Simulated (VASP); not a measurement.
# GaAs (F-43m) in VASP: relaxation of cell and atoms with LDA

Aim: the relaxation of cell and atoms of GaAs with LDA.

Everything below comes from runs of VASP 6.6.1. Logs are shortened: lines on timing, memory, paths and dates and some standing lists are left out, and cuts for length are marked.

### 1 The cell of the first run

It takes space group F-43m (No. 216, cubic). The conventional cell has a = 5.603 Å, b = 5.603 Å, c = 5.603 Å, α = 90.00°, β = 90.00°, γ = 90.00°. Ga (site symmetry -43m) has 4 As at 2.43 Å within 3.2 Å. Within 3.2 Å of As (site symmetry -43m) lie 4 Ga at 2.43 Å.

### 2 Relaxation of cell and atoms, LDA

The input, INCAR:

```
ALGO = Normal ; EDIFF = 1E-7
EDIFFG = -0.005 ; ENCUT = 500
GGA = CA ; GGA_COMPAT = F
IBRION = 2 ; ISIF = 3
ISMEAR = 0 ; LASPH = T
LCHARG = F ; LREAL = F
LWAVE = F ; NELM = 120
NELMIN = 4 ; NSW = 100
PREC = Accurate ; SIGMA = 0.02
```

The input, KPOINTS:

```
k-points
0
Gamma
  12 12 12
```

The input, POSCAR:

```
GaAs
1.0
    0.0000000000      2.8016907855      2.8016907855
    2.8016907855      0.0000000000      2.8016907855
    2.8016907855      2.8016907855      0.0000000000
Ga As
1 1
Direct
    0.0000000000      0.0000000000      0.0000000000
    0.7500000000      0.7500000000      0.7500000000
```

Potentials or basis: VASP PAW LDA potentials, release 64 (Ga_d, As).

On the command line:

```
$ cat potpaw_LDA.64/Ga_d/POTCAR potpaw_LDA.64/As/POTCAR > POTCAR
$ mpirun -np 1 vasp_std > vasp.out
```

OUTCAR:

```text
EDIFF = 1E-7
   EDIFFG = -0.005
   ENCUT = 500
   GGA = CA
   IBRION = 2
   ISIF = 3
   ISMEAR = 0
   LASPH = T
   LREAL = F
   NELM = 120
   NELMIN = 4
   NSW = 100
   PREC = Accurate

 ion  position               nearest neighbor table
   1  0.000  0.000  0.000-   2 2.43   2 2.43   2 2.43   2 2.43
   2  0.750  0.750  0.750-   1 2.43   1 2.43   1 2.43   1 2.43

  LATTYP: Found a face centered cubic cell.
 ALAT       =     5.6033815710

  Lattice vectors:

 A1 = (   0.0000000000,   2.8016907855,   2.8016907855)
 A2 = (   2.8016907855,   0.0000000000,   2.8016907855)
 A3 = (   2.8016907855,   2.8016907855,   0.0000000000)

Analysis of symmetry for initial positions (statically):
=====================================================================
 Subroutine PRICEL returns:
 Original cell was already a primitive cell.

 Routine SETGRP: Setting up the symmetry group for a
 face centered cubic supercell.

 Subroutine GETGRP returns: Found 24 space group operations
 (whereof 24 operations were pure point group operations)
 out of a pool of 48 trial point group operations.

The static configuration has the point symmetry T_d .

Analysis of symmetry for dynamics (positions and initial velocities):
=====================================================================
 Subroutine PRICEL returns:
 Original cell was already a primitive cell.

 Routine SETGRP: Setting up the symmetry group for a
 face centered cubic supercell.

 Subroutine GETGRP returns: Found 24 space group operations
 (whereof 24 operations were pure point group operations)
 out of a pool of 48 trial point group operations.

The dynamic configuration has the point symmetry T_d .

 Subroutine INISYM returns: Found 24 space group operations
 (whereof 24 operations are pure point group operations),
 and found     1 'primitive' translations

----------------------------------------------------------------------------------------

                                     Primitive cell

  volume of cell :      43.9836

  direct lattice vectors                    reciprocal lattice vectors
     0.000000000  2.801690785  2.801690785    -0.178463663  0.178463663  0.178463663
     2.801690785  0.000000000  2.801690785     0.178463663 -0.178463663  0.178463663
     2.801690785  2.801690785  0.000000000     0.178463663  0.178463663 -0.178463663

  length of vectors
     3.962189106  3.962189106  3.962189106     0.309108132  0.309108132  0.309108132

  position of ions in fractional coordinates (direct lattice)
     0.000000000  0.000000000  0.000000000
     0.750000000  0.750000000  0.750000000

  ion indices of the primitive-cell ions
   primitive index   ion index
                 1           1
                 2           2

----------------------------------------------------------------------------------------

 KPOINTS: k-points

Automatic generation of k-mesh.
 Grid dimensions read from file:
 generate k-points for:   12   12   12

 Generating k-lattice:

  Cartesian coordinates                     Fractional coordinates (reciprocal lattice)
    -0.014871972  0.014871972  0.014871972     0.083333333  0.000000000  0.000000000
     0.014871972 -0.014871972  0.014871972     0.000000000  0.083333333  0.000000000
     0.014871972  0.014871972 -0.014871972     0.000000000  0.000000000  0.083333333

  Length of vectors
     0.025759011  0.025759011  0.025759011

  Shift w.r.t. Gamma in fractional coordinates (k-lattice)
     0.000000000  0.000000000  0.000000000

 Subroutine IBZKPT returns following result:
 ===========================================

 Found     72 irreducible k-points:

 Following reciprocal coordinates:
            Coordinates               Weight
  0.000000  0.000000  0.000000      1.000000
  0.083333  0.000000  0.000000      8.000000
  0.166667  0.000000  0.000000      8.000000
  0.250000  0.000000  0.000000      8.000000
  0.333333  0.000000  0.000000      8.000000
  0.416667  0.000000  0.000000      8.000000
[... 16 lines left out ...]
  0.500000  0.166667  0.000000     24.000000
 -0.416667  0.166667  0.000000     24.000000
 [... further k-points ...]
   k-points           NKPTS =     72   k-points in BZ     NKDIM =     72   number of bands    NBANDS=     13
   number of dos      NEDOS =    301   number of ions     NIONS =      2
   total plane-waves  NPLWV =  27000
   dimension x,y,z NGX =    30 NGY =   30 NGZ =   30
   dimension x,y,z NGXF=    60 NGYF=   60 NGZF=   60
   ions per type =               1   1
   NGX,Y,Z   is equivalent  to a cutoff of  12.59, 12.59, 12.59 a.u.
   NGXF,Y,Z  is equivalent  to a cutoff of  25.17, 25.17, 25.17 a.u.
 SYSTEM =  unknown system
   PREC   = accura    normal or accurate (medium, high low for compatibility)
   ISTART =      0    job   : 0-new  1-cont  2-samecut
   ICHARG =      2    charge: 1-file 2-atom 10-const
   ISPIN  =      1    spin polarized calculation?
   LNONCOLLINEAR =      F non collinear calculations
   LSORBIT =      F    spin-orbit coupling
   LASPH  =      T    aspherical Exc in radial PAW
   ENCUT  =  500.0 eV  36.75 Ry    6.06 a.u.   7.22  7.22  7.22*2*pi/ulx,y,z
   NELM   =    120;   NELMIN=  4; NELMDL= -5     # of ELM steps
   EDIFF  = 0.1E-06   stopping-criterion for ELM
   LREAL  =      F    real-space projection
   EDIFFG = -.5E-02   stopping-criterion for IOM
   NSW    =    100    number of steps for IOM
   IBRION =      2    ionic relax: 0-MD 1-quasi-New 2-CG
   NFREE  =      1    steps in history (QN), initial steepest desc. (CG)
   ISIF   =      3    stress and relaxation
   ISYM   =      2    0-nonsym 1-usesym 2-fastsym
   POTIM  = 0.5000    time-step for ionic-motion
   TEBEG  =    0.0;   TEEND  =   0.0 temperature during run
   PSTRESS=    0.0 pullay stress
   NELECT =      18.0000    total number of electrons
   NUPDOWN=      -1.0000    fix difference up-down
   EMIN   =  10.00;   EMAX   =-10.00  energy-range for DOS
   EFERMI =   0.00;   METHOD = LEGACY
   ISMEAR =     0;   SIGMA  =   0.02  broadening in eV -4-tet -1-fermi 0-gaus
   EFERMI_NEDOS =   21; number of points for ismear=-14 and -15
   IALGO  =     38    algorithm
   IMIX   =      4    mixing-type and parameters
     AMIX     =   0.40;   BMIX     =  1.00
     AMIX_MAG =   1.60;   BMIX_MAG =  1.00
  volume/ion in A,a.u.               =      21.99       148.41
  Fermi-wavevector in a.u.,A,eV,Ry     =   1.215445  2.296859 20.099990  1.477308
  Thomas-Fermi vector in A             =   2.350832
   LORBIT       =      0    0 simple, 1 ext, 2 COOP (PROOUT), +10 PAW based schemes
   GGA     = CA    functional components
   LHFCALC =     F    Hartree Fock is set to
   AEXX    =    0.0000 exact exchange contribution
   IVDW    =     0    specifies the selected vdW correction
   LEPSILON=     F    determine dielectric tensor
   LRPA    =     F    only Hartree local field effects (RPA)
 conjugate gradient relaxation of ions
 non-spin polarized calculation
 Gauss-broadening in eV      SIGMA  =   0.02
  energy-cutoff  :      500.00
  volume of cell :       43.98
 maximum number of plane-waves:      1139
 NGX is ok and might be reduce to    30

--------------------------------------- Ionic step        1  -------------------------------------------

 number of electron      18.0000013 magnetization

 Free energy of the ion-electron system (eV)
  ---------------------------------------------------
  ext. energy  EPLUGINS =         0.00000000
  ---------------------------------------------------
  free energy    TOTEN  =        -9.64197154 eV

  energy without entropy =       -9.64197154  energy(sigma->0) =       -9.64197154

 E-fermi :   4.1557     XC(G=0): -10.0313

 val. band max:        4.0596005718   @ k =   0.0000   0.0000   0.0000
 cond. band min:       4.5950723822   @ k =   0.0000   0.0000   0.0000
 fundamental gap:      0.5354718104
 Fermi energy:         4.1557480004

 k-point     1 :       0.0000    0.0000    0.0000
  band No.  band energies     occupation
      1     -10.9182      2.00000
      2     -10.9182      2.00000
      3     -10.9182      2.00000
      4     -10.8333      2.00000
      5     -10.8333      2.00000
      6      -8.9001      2.00000
      7       4.0596      2.00000
      8       4.0596      2.00000
      9       4.0596      2.00000
     10       4.5951      0.00000
     11       7.7405      0.00000
     12       7.7405      0.00000
     13       7.7405      0.00000

 k-point     2 :       0.0833    0.0000    0.0000
  band No.  band energies     occupation
      1     -10.9250      2.00000
      2     -10.9164      2.00000
      3     -10.9164      2.00000
      4     -10.8334      2.00000
      5     -10.8334      2.00000
      6      -8.8152      2.00000
      7       2.8207      2.00000
      8       3.9398      2.00000
      9       3.9398      2.00000
     10       5.4360      0.00000
     11       7.8992      0.00000
     12       7.9161      0.00000
     13       7.9161      0.00000
[... 401 lines left out ...]
 VOLUME and BASIS-vectors are now :
 -----------------------------------------------------------------------------
  energy-cutoff  :      500.00
  volume of cell :       44.26
      direct lattice vectors                 reciprocal lattice vectors
    -0.000000000  2.807534114  2.807534114    -0.178092226  0.178092226  0.178092226
     2.807534114  0.000000000  2.807534114     0.178092226 -0.178092226  0.178092226
     2.807534114  2.807534114  0.000000000     0.178092226  0.178092226 -0.178092226

 POSITION                                       TOTAL-FORCE (eV/Angst)
 -----------------------------------------------------------------------------------
      5.61507      2.80753      2.80753         0.000000      0.000000      0.000000
      4.21130      4.21130      4.21130        -0.000000     -0.000000     -0.000000
 -----------------------------------------------------------------------------------
    total drift:                                0.000001      0.000001      0.000000

  FREE ENERGIE OF THE ION-ELECTRON SYSTEM (eV)
  ---------------------------------------------------
  free  energy   TOTEN  =        -9.6421024293 eV

  energy  without entropy=       -9.6421024293  energy(sigma->0) =       -9.64210243

--------------------------------------- Ionic step        3  -------------------------------------------

 number of electron      18.0000011 magnetization

 Free energy of the ion-electron system (eV)
  ---------------------------------------------------
  ext. energy  EPLUGINS =         0.00000000
  ---------------------------------------------------
  free energy    TOTEN  =        -9.64214835 eV

  energy without entropy =       -9.64214835  energy(sigma->0) =       -9.64214835

 E-fermi :   4.1051     XC(G=0): -10.0130

 val. band max:        4.0191197196   @ k =   0.0000   0.0000   0.0000
 cond. band min:       4.5231415999   @ k =   0.0000   0.0000   0.0000
 fundamental gap:      0.5040218803
 Fermi energy:         4.1051291037

 k-point     1 :       0.0000    0.0000    0.0000
  band No.  band energies     occupation
      1     -10.9505      2.00000
      2     -10.9505      2.00000
      3     -10.9505      2.00000
      4     -10.8667      2.00000
      5     -10.8667      2.00000
      6      -8.9101      2.00000
      7       4.0191      2.00000
      8       4.0191      2.00000
      9       4.0191      2.00000
     10       4.5231      0.00000
     11       7.6991      0.00000
     12       7.6991      0.00000
     13       7.6991      0.00000

 k-point     2 :       0.0833    0.0000    0.0000
  band No.  band energies     occupation
      1     -10.9572      2.00000
      2     -10.9487      2.00000
      3     -10.9487      2.00000
      4     -10.8668      2.00000
      5     -10.8668      2.00000
      6      -8.8256      2.00000
      7       2.7752      2.00000
      8       3.9002      2.00000
      9       3.9002      2.00000
     10       5.3730      0.00000
     11       7.8548      0.00000
     12       7.8737      0.00000
     13       7.8737      0.00000
[... 365 lines left out ...]
 VOLUME and BASIS-vectors are now :
 -----------------------------------------------------------------------------
  energy-cutoff  :      500.00
  volume of cell :       44.17
      direct lattice vectors                 reciprocal lattice vectors
    -0.000000000  2.805543431  2.805543431    -0.178218592  0.178218592  0.178218592
     2.805543431  0.000000000  2.805543431     0.178218592 -0.178218592  0.178218592
     2.805543431  2.805543431  0.000000000     0.178218592  0.178218592 -0.178218592

 POSITION                                       TOTAL-FORCE (eV/Angst)
 -----------------------------------------------------------------------------------
     -0.00000      0.00000      0.00000         0.000000     -0.000000      0.000000
      4.20832      4.20832      4.20832        -0.000000      0.000000     -0.000000
 -----------------------------------------------------------------------------------
    total drift:                                0.000001      0.000001      0.000000

  FREE ENERGIE OF THE ION-ELECTRON SYSTEM (eV)
  ---------------------------------------------------
  free  energy   TOTEN  =        -9.6421483516 eV

  energy  without entropy=       -9.6421483516  energy(sigma->0) =       -9.64214835

 reached required accuracy - stopping structural energy minimisation
```

It took 69 s on 1 thread of Intel Xeon (Emerald Rapids), shared host; peak memory 0.18 GiB.

What came out:

```
Free energy                           : -9.6421 eV
Relaxed volume                        : 22.08 Å³/atom
Relaxed cell                          : a = 3.968 Å, b = 3.968 Å, c = 3.968 Å, α = 60.00°, β = 60.00°, γ = 60.00°
Space group after relaxing (to 0.1 Å) : F-43m (No. 216)
Energy gained by relaxing             : 0.1 meV/atom
Ionic steps                           : 3
Pressure after relaxing               : 0.0 GPa
Band gap on the k mesh                : 0.50 eV
```

The path:
```csv
step,energy change (eV),largest force (eV/Å),pressure (GPa),volume (Å³)
1,0.0000,0.0000,0.31,43.98
2,-0.0001,0.0000,-0.15,44.26
3,-0.0002,0.0000,0.02,44.17
```

Final structure:
```xyz
2
Lattice="0.0000 2.8055 2.8055 2.8055 0.0000 2.8055 2.8055 2.8055 0.0000" Properties=species:S:1:pos:R:3 pbc="T T T"
Ga    0.0000    0.0000    0.0000
As    4.2083    4.2083    4.2083
```

Levels at points of the mesh, in eV from the valence-band top:
```
           k point  band 6  band 7  band 8  band 9  band 10  band 11  band 12  band 13
(0.00, 0.00, 0.00)  -12.93    0.00    0.00    0.00     0.50     3.68     3.68     3.68
(0.50, 0.00, 0.00)  -11.09   -6.82   -1.18   -1.18     0.93     4.59     4.59     7.59
(0.50, 0.50, 0.00)  -10.32   -6.98   -2.77   -2.77     1.30     1.54    10.22    10.22
```

Caveat: semilocal functionals underestimate gaps, and a narrow one can read as zero.
